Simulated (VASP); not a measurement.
# Cu (I4/mmm) in VASP: a series of runs

Cu is run at these levels: PBEsol; tasks: single point.

Everything below comes from runs of VASP 6.6.1. Logs are shortened: lines on timing, memory, paths and dates and some standing lists are left out, and cuts for length are marked.

## 1. The cell of the first run

The structure is tetragonal, space group I4/mmm (No. 139). Conventional cell: a = 2.441 Å, b = 2.441 Å, c = 3.797 Å, α = 90.00°, β = 90.00°, γ = 90.00°. Cu (site symmetry 4/mmm) has 12 Cu at 2.44 to 2.57 Å within 3.2 Å.

## 2. Single point, PBEsol

Input file INCAR:

```
PREC = Accurate
ENCUT = 520
EDIFF = 1E-7
ISMEAR = 0
SIGMA = 0.15
LREAL = False
LASPH = True
NELM = 80
ALGO = Fast
ISIF = 2
LWAVE = False
LCHARG = False
GGA = PS
NBANDS = 12
```

Input file KPOINTS:

```
regular mesh
0
Gamma
  32 32 32
```

Input file POSCAR:

```
Cu
1.0
    0.0000000000      1.7259714512      1.8985685963
    1.7259714512      0.0000000000      1.8985685963
    1.7259714512      1.7259714512      0.0000000000
Cu
1
Direct
    0.0000000000      0.0000000000      0.0000000000
```

Potentials or basis: VASP PAW PBE potentials, release 64 (Cu).

Run with:

```
cat potpaw_PBE.64/Cu/POTCAR > POTCAR
mpirun -np 1 vasp_std > vasp.out
```

OUTCAR:

```text
PREC = Accurate
   ENCUT = 520
   EDIFF = 1E-7
   ISMEAR = 0
   LREAL = False
   LASPH = True
   NELM = 80
   ISIF = 2
   GGA = PS

 ion  position               nearest neighbor table
   1  0.000  0.000  0.000-

  LATTYP: Found a body centered tetragonal cell.
 ALAT       =     2.4408922346
 C/A-ratio  =     1.5556349186

  Lattice vectors:

 A1 = (  -1.7259714512,   0.0000000000,   1.8985685963)
 A2 = (   1.7259714512,   0.0000000000,   1.8985685963)
 A3 = (   0.0000000000,   1.7259714512,  -1.8985685963)

Analysis of symmetry for initial positions (statically):
=====================================================================
 Subroutine PRICEL returns:
 Original cell was already a primitive cell.

 Routine SETGRP: Setting up the symmetry group for a
 body centered tetragonal supercell.

 Subroutine GETGRP returns: Found 16 space group operations
 (whereof 16 operations were pure point group operations)
 out of a pool of 16 trial point group operations.

The static configuration has the point symmetry D_4h.

Analysis of symmetry for dynamics (positions and initial velocities):
=====================================================================
 Subroutine PRICEL returns:
 Original cell was already a primitive cell.

 Routine SETGRP: Setting up the symmetry group for a
 body centered tetragonal supercell.

 Subroutine GETGRP returns: Found 16 space group operations
 (whereof 16 operations were pure point group operations)
 out of a pool of 16 trial point group operations.

The dynamic configuration has the point symmetry D_4h.

 Subroutine INISYM returns: Found 16 space group operations
 (whereof 16 operations are pure point group operations),
 and found     1 'primitive' translations

----------------------------------------------------------------------------------------

                                     Primitive cell

  volume of cell :      11.3116

  direct lattice vectors                    reciprocal lattice vectors
     0.000000000  1.725971451  1.898568596    -0.289691930  0.289691930  0.263356300
     1.725971451  0.000000000  1.898568596     0.289691930 -0.289691930  0.263356300
     1.725971451  1.725971451  0.000000000     0.289691930  0.289691930 -0.263356300

  length of vectors
     2.565841025  2.565841025  2.440892235     0.487031178  0.487031178  0.487031178

  position of ions in fractional coordinates (direct lattice)
     0.000000000  0.000000000  0.000000000

  ion indices of the primitive-cell ions
   primitive index   ion index
                 1           1

----------------------------------------------------------------------------------------

 KPOINTS: regular mesh

Automatic generation of k-mesh.
 Grid dimensions read from file:
 generate k-points for:   32   32   32

 Generating k-lattice:

  Cartesian coordinates                     Fractional coordinates (reciprocal lattice)
    -0.009052873  0.009052873  0.008229884     0.031250000  0.000000000  0.000000000
     0.009052873 -0.009052873  0.008229884     0.000000000  0.031250000  0.000000000
     0.009052873  0.009052873 -0.008229884     0.000000000  0.000000000  0.031250000

  Length of vectors
     0.015219724  0.015219724  0.015219724

  Shift w.r.t. Gamma in fractional coordinates (k-lattice)
     0.000000000  0.000000000  0.000000000

 Subroutine IBZKPT returns following result:
 ===========================================

 Found   2393 irreducible k-points:

 Following reciprocal coordinates:
            Coordinates               Weight
  0.000000  0.000000  0.000000      1.000000
  0.031250 -0.000000  0.000000      8.000000
  0.062500 -0.000000  0.000000      8.000000
  0.093750 -0.000000  0.000000      8.000000
  0.125000 -0.000000  0.000000      8.000000
  0.156250 -0.000000  0.000000      8.000000
[... 16 lines left out ...]
  0.187500  0.031250  0.000000      8.000000
  0.218750  0.031250  0.000000      8.000000
 [... further k-points ...]
   k-points           NKPTS =   2393   k-points in BZ     NKDIM =   2393   number of bands    NBANDS=     12
   number of dos      NEDOS =    301   number of ions     NIONS =      1
   total plane-waves  NPLWV =   7200
   dimension x,y,z NGX =    20 NGY =   20 NGZ =   18
   dimension x,y,z NGXF=    40 NGYF=   40 NGZF=   36
   ions per type =               1
   NGX,Y,Z   is equivalent  to a cutoff of  12.96, 12.96, 12.26 a.u.
   NGXF,Y,Z  is equivalent  to a cutoff of  25.92, 25.92, 24.52 a.u.
 SYSTEM =  unknown system
   PREC   = accura    normal or accurate (medium, high low for compatibility)
   ISTART =      0    job   : 0-new  1-cont  2-samecut
   ICHARG =      2    charge: 1-file 2-atom 10-const
   ISPIN  =      1    spin polarized calculation?
   LNONCOLLINEAR =      F non collinear calculations
   LSORBIT =      F    spin-orbit coupling
   LASPH  =      T    aspherical Exc in radial PAW
   ENCUT  =  520.0 eV  38.22 Ry    6.18 a.u.   4.77  4.77  4.54*2*pi/ulx,y,z
   NELM   =     80;   NELMIN=  2; NELMDL= -5     # of ELM steps
   EDIFF  = 0.1E-06   stopping-criterion for ELM
   LREAL  =      F    real-space projection
   EDIFFG = 0.1E-05   stopping-criterion for IOM
   NSW    =      0    number of steps for IOM
   IBRION =     -1    ionic relax: 0-MD 1-quasi-New 2-CG
   NFREE  =      0    steps in history (QN), initial steepest desc. (CG)
   ISIF   =      2    stress and relaxation
   ISYM   =      2    0-nonsym 1-usesym 2-fastsym
   POTIM  = 0.5000    time-step for ionic-motion
   TEBEG  =    0.0;   TEEND  =   0.0 temperature during run
   PSTRESS=    0.0 pullay stress
   NELECT =      11.0000    total number of electrons
   NUPDOWN=      -1.0000    fix difference up-down
   EMIN   =  10.00;   EMAX   =-10.00  energy-range for DOS
   EFERMI =   0.00;   METHOD = LEGACY
   ISMEAR =     0;   SIGMA  =   0.15  broadening in eV -4-tet -1-fermi 0-gaus
   EFERMI_NEDOS =   21; number of points for ismear=-14 and -15
   IALGO  =     68    algorithm
   IMIX   =      4    mixing-type and parameters
     AMIX     =   0.40;   BMIX     =  1.00
     AMIX_MAG =   1.60;   BMIX_MAG =  1.00
  volume/ion in A,a.u.               =      11.31        76.33
  Fermi-wavevector in a.u.,A,eV,Ry     =   1.621927  3.064997 35.792115  2.630646
  Thomas-Fermi vector in A             =   2.715623
   LORBIT       =      0    0 simple, 1 ext, 2 COOP (PROOUT), +10 PAW based schemes
   GGA     = PS    functional components
   LHFCALC =     F    Hartree Fock is set to
   AEXX    =    0.0000 exact exchange contribution
   IVDW    =     0    specifies the selected vdW correction
   LEPSILON=     F    determine dielectric tensor
   LRPA    =     F    only Hartree local field effects (RPA)
 non-spin polarized calculation
 RMM-DIIS sequential band-by-band and
 Gauss-broadening in eV      SIGMA  =   0.15
  energy-cutoff  :      520.00
  volume of cell :       11.31
 maximum number of plane-waves:       336
   NGX =  9   NGY =  9   NGZ =  9

 number of electron      10.9999996 magnetization

 Free energy of the ion-electron system (eV)
  ---------------------------------------------------
  ext. energy  EPLUGINS =         0.00000000
  ---------------------------------------------------
  free energy    TOTEN  =        -4.29304624 eV

  energy without entropy =       -4.28936713  energy(sigma->0) =       -4.29120669

 E-fermi :   7.9570     XC(G=0): -13.1609

 val. band max:        7.9558655097   @ k =   0.5000   0.4375   0.0625
 cond. band min:       7.9600832903   @ k =  -0.3438   0.0000   0.1875
 fundamental gap:      0.0042177806
 Fermi energy:         7.9570420730

 k-point     1 :       0.0000    0.0000    0.0000
  band No.  band energies     occupation
      1      -1.7758      2.00000
      2       4.4432      2.00000
      3       4.9744      2.00000
      4       4.9744      2.00000
      5       5.3806      2.00000
      6       5.9074      2.00000
      7      31.0498      0.00000
      8      33.5822      0.00000
      9      34.0601      0.00000
     10      34.0601      0.00000
     11      36.3812      0.00000
     12      36.3812      0.00000

 k-point     2 :       0.0313   -0.0000    0.0000
  band No.  band energies     occupation
      1      -1.7388      2.00000
      2       4.4478      2.00000
      3       4.9687      2.00000
      4       4.9814      2.00000
      5       5.3799      2.00000
      6       5.9024      2.00000
      7      30.8919      0.00000
      8      33.1388      0.00000
      9      33.6725      0.00000
     10      33.9435      0.00000
     11      36.5567      0.00000
     12      36.6596      0.00000

 k-point     3 :       0.0625   -0.0000    0.0000
  band No.  band energies     occupation
      1      -1.6284      2.00000
      2       4.4602      2.00000
      3       4.9521      2.00000
      4       5.0017      2.00000
      5       5.3793      2.00000
      6       5.8882      2.00000
      7      30.2086      0.00000
      8      32.2970      0.00000
      9      33.2725      0.00000
     10      33.6692      0.00000
     11      36.9221      0.00000
     12      37.0062      0.00000

 k-point     4 :       0.0938   -0.0000    0.0000
  band No.  band energies     occupation
      1      -1.4456      2.00000
      2       4.4761      2.00000
      3       4.9263      2.00000
      4       5.0334      2.00000
      5       5.3832      2.00000
      6       5.8666      2.00000
      7      28.8861      0.00000
      8      31.8538      0.00000
      9      32.8598      0.00000
     10      33.3457      0.00000
     11      36.7267      0.00000
     12      37.6168      0.00000

 k-point     5 :       0.1250   -0.0000    0.0000
  band No.  band energies     occupation
      1      -1.1927      2.00000
      2       4.4895      2.00000
      3       4.8936      2.00000
      4       5.0732      2.00000
      5       5.3986      2.00000
      6       5.8410      2.00000
      7      27.2971      0.00000
      8      31.5440      0.00000
      9      32.4953      0.00000
     10      33.0301      0.00000
     11      36.2513      0.00000
     12      38.3154      0.00000
[... 228 lines left out ...]
      1      -1.2764      2.00000
      2       4.4241      2.00000
      3       4.9650      2.00000
      4       5.0717      2.00000
      5       5.3498      2.00000
      6       5.8851      2.00000
      7      27.9986      0.00000
      8      31.5614      0.00000
      9      32.2705      0.00000
     10      33.5291      0.00000
     11      35.1384      0.00000
     12      38.2401      0.00000

 k-point    22 :       0.1563    0.0312    0.0000
  band No.  band energies     occupation
      1      -0.9845      2.00000
      2       4.4239      2.00000
      3       4.9313      2.00000
      4       5.1141      2.00000
      5       5.3750      2.00000
      6       5.8684      2.00000
      7      26.3576      0.00000
      8      31.3475      0.00000
      9      31.9322      0.00000
     10      33.2139      0.00000
     11      34.5109      0.00000
     12      39.0113      0.00000

 k-point    23 :       0.1875    0.0312    0.0000
  band No.  band energies     occupation
      1      -0.6290      2.00000
      2       4.4213      2.00000
      3       4.8850      2.00000
      4       5.1539      2.00000
      5       5.4267      2.00000
      6       5.8564      2.00000
      7      24.7037      0.00000
      8      31.0831      0.00000
      9      31.6479      0.00000
     10      32.7526      0.00000
     11      34.0995      0.00000
     12      40.0037      0.00000

 k-point    24 :       0.2188    0.0312    0.0000
  band No.  band energies     occupation
      1      -0.2166      2.00000
      2       4.4194      2.00000
      3       4.8302      2.00000
      4       5.1833      2.00000
      5       5.5046      2.00000
      6       5.8563      2.00000
      7      23.0707      0.00000
      8      30.7178      0.00000
      9      31.4197      0.00000
     10      32.2777      0.00000
     11      33.8321      0.00000
     12      40.0827      0.00000

 [... further k-points ...]

------------------------ aborting loop because EDIFF is reached ----------------------------------------

  FORCE on cell =-STRESS in cart. coord.  units (eV):
  Direction    XX          YY          ZZ          XY          YZ          ZX
  --------------------------------------------------------------------------------------
  -------------------------------------------------------------------------------------
  Total        0.2786598      0.2786598     -0.3094037      0.0000000      0.0000000      0.0000000
  in kB       39.4694749     39.4694749    -43.8240502      0.0000000      0.0000000      0.0000000
  external PRESSURE =      11.7049665 kB  Pullay stress =       0.0000000 kB

 VOLUME and BASIS-vectors are now :
 -----------------------------------------------------------------------------
  energy-cutoff  :      520.00
  volume of cell :       11.31
      direct lattice vectors                 reciprocal lattice vectors
     0.000000000  1.725971451  1.898568596    -0.289691930  0.289691930  0.263356300
     1.725971451  0.000000000  1.898568596     0.289691930 -0.289691930  0.263356300
     1.725971451  1.725971451  0.000000000     0.289691930  0.289691930 -0.263356300

 POSITION                                       TOTAL-FORCE (eV/Angst)
 -----------------------------------------------------------------------------------
      0.00000      0.00000      0.00000        -0.000000      0.000000      0.000000
 -----------------------------------------------------------------------------------
    total drift:                                0.000000     -0.000000      0.000000

  FREE ENERGIE OF THE ION-ELECTRON SYSTEM (eV)
  ---------------------------------------------------
  free  energy   TOTEN  =        -4.2930462434 eV

  energy  without entropy=       -4.2893671315  energy(sigma->0) =       -4.29120669
```

Run time: 8 min. Hardware: 1 thread of Intel Xeon Platinum 8259CL at 2.50GHz (Skylake/Cascade Lake), shared host; peak memory 0.43 GiB.

Results:

- Free energy: -4.2930 eV
- Pressure: 1.2 GPa
- Band gap on the k mesh: zero (an odd number of electrons rules out a gap without spin polarisation)

Caveat: the stress differs along the axes, from -4 to 4 GPa; the PAW data sets were made with another functional, which shifts forces and pressure a little.

(Part 1 of 2 ends here.)
